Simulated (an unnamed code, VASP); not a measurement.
# ReAgSeCl2 in VASP and in the unnamed code

```
Cl Re Ag Se
1.0
     3.78038    0.00000    0.00000
     1.89019   -6.52690    0.00000
     0.00000    0.00000   -8.40043
Cl Re Ag Se
4 2 2 2
Cartesian
  1.8902 -2.0393 -3.6781
  3.7804 -4.4876 -7.8783
  3.7804 -4.4876 -4.7223
  1.8902 -2.0393 -0.5221
  1.8902 -2.7215 -6.3003
  3.7804 -3.8054 -2.1001
  0.0000 0.0000 -4.2002
  0.0000 0.0000 0.0000
  3.7804 -1.0570 -6.3003
  1.8902 -5.4699 -2.1001
```

Alike in both runs: task single point; functional PBE; k mesh 5 × 5 × 2; occupations gaussian, width 0.1186 eV; no spin polarisation.

|  | VASP | unnamed code |
| --- | --- | --- |
| version | VASP 6.6.1 | unnamed code |
| potentials or method | VASP PAW PBE potentials, release 64 (Cl, Re, Ag, Se) | PAW plane waves |
| plane-wave cutoff (eV) | 600 | 420 |
| valence electrons in the cell | 76 | 128 |

|  | VASP | unnamed code | unnamed code less VASP |
| --- | --- | --- | --- |
| gap on the k mesh at the Fermi level (eV) | none | none | - |
| pressure (GPa) | 0.3 | 0.3 | +0.01 |
| traceless stress, the component that is largest in VASP (GPa) | -3.37 | -3.34 | +0.034 |
| rms of the force components (eV/Å) | 1.033 | 1.039 | +0.0063 |

Atom by atom the forces differ by 0.007 eV/Å (rms over components). A gap of «none» marks a metal or a gap that the smearing closes. VASP's potentials hold 76 valence electrons a cell and the unnamed code's 128, so a difference there can come from the potentials and not from the codes.

The k mesh is coarse, so the values compare programs but aren't converged. Neither program's run includes spin-orbit coupling.

How long it took:

|  | VASP | unnamed code |
| --- | --- | --- |
| wall time | not given | 15 s |
| run on | 1 core | 1 thread |
| processor | Intel Xeon 6975P-C (Granite Rapids) | Intel Xeon Platinum 8375C (Ice Lake) |
| launch command | `mpirun -np 1 vasp_std > vasp.out` | `dft run input.yaml --threads 1 --pin off --max-ram 2560MiB --backend cpu --events-out ev --progress --plain --runs-dir out` |

Each run was timed once on a host shared with other jobs, which can slow it. A run may also have computed things that aren't shown. The unnamed code was a development build.
